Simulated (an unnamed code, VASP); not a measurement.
Zn2N: VASP beside the unnamed code

```
CELL_PARAMETERS angstrom
0.00000 2.66951 2.66951
2.66951 0.00000 2.66951
2.66951 2.66951 0.00000
ATOMIC_POSITIONS crystal
Zn 0.25000 0.25000 0.25000
Zn 0.75000 0.75000 0.75000
N 0.00000 0.00000 0.00000
```

Change from the starting cell: species swapped into the GdH2 type (Fm-3m, No. 225).

Alike in both runs: functional PBE; k mesh 6 × 6 × 6; occupations gaussian, width 0.1 eV; no spin polarisation.

The unnamed code relaxed the structure, and its values are those at the end. VASP's run is a single point on that final structure, the one shown.

```csv
,VASP,unnamed code
version,VASP 6.6.1,unnamed code
potentials or method,"VASP PAW PBE potentials, release 64 (Zn, N), cutoff 600 eV","scalar-relativistic, plane waves, PAW"
valence electrons in the cell,29,29
```

```tsv
	VASP	unnamed code	unnamed code less VASP
gap on the k mesh at the Fermi level (eV)	none	none	-
pressure (GPa)	0.7	0.3	-0.48
```

A gap of «none» marks a metal or a gap that the smearing closes.

Time and hardware:

- unnamed code: 4.7 s of wall time on 1 thread of an Arm Neoverse V1, started by `dft run input.yaml --threads 1 --pin off --max-ram 2048MiB --backend cpu --events-out ev --progress --plain --runs-dir out`.

Each time is that of a single run on a shared host, so it is rough. The unnamed code's time covers its whole relaxation, of 5 steps. The unnamed code was a development build.
